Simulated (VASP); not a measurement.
Here is a VASP 6.6.1 calculation.

The input INCAR:

```
SYSTEM = TiC
ALGO     = Normal         ! electronic algorithm
EDIFF    = 1E-6           ! SCF threshold, eV
ENCUT    = 600            ! plane-wave cutoff, eV
GGA      = PE             ! functional
GGA_COMPAT= .FALSE.      
ISIF     = 2              ! what is computed and relaxed
ISMEAR   = 0              ! smearing method
LASPH    = .TRUE.         ! aspherical terms in the spheres
LCHARG   = .FALSE.        ! write CHGCAR
LREAL    = .FALSE.        ! projectors in reciprocal space
LWAVE    = .FALSE.        ! write WAVECAR
NBANDS   = 15             ! bands
NELM     = 120            ! most SCF steps
PREC     = Accurate       ! precision mode
SIGMA    = 0.1            ! smearing width, eV
```

File KPOINTS:

```
k-points
0
G
  16 16 16
  0 0 0
```

Contents of POSCAR:

```
TiC
1.0
    0.0000000000      2.1662958991      2.1662958991
    2.1662958991      0.0000000000      2.1662958991
    2.1662958991      2.1662958991      0.0000000000
Ti C
1 1
Direct
    0.0000000000      0.0000000000      0.0000000000
    0.5000000000      0.5000000000      0.5000000000
```

Potentials or basis: VASP PAW PBE potentials, release 64 (Ti_sv, C).

Command:

```console
$ cat potpaw_PBE.64/Ti_sv/POTCAR potpaw_PBE.64/C/POTCAR > POTCAR
$ mpirun -np 1 vasp_std > vasp.out
```

(1) What does it give for the band gap on the k mesh?

(2) Predict the pressure.

Results:

(1) zero (bands 8 and 9 overlap by 1.10 eV).

(2) 0.1 GPa.

Run time: the PBE single point behind this (2 atoms in its input) took 33 s (wall time) on one MPI rank of Intel Xeon 8481C. The host was shared, so the time is rough.
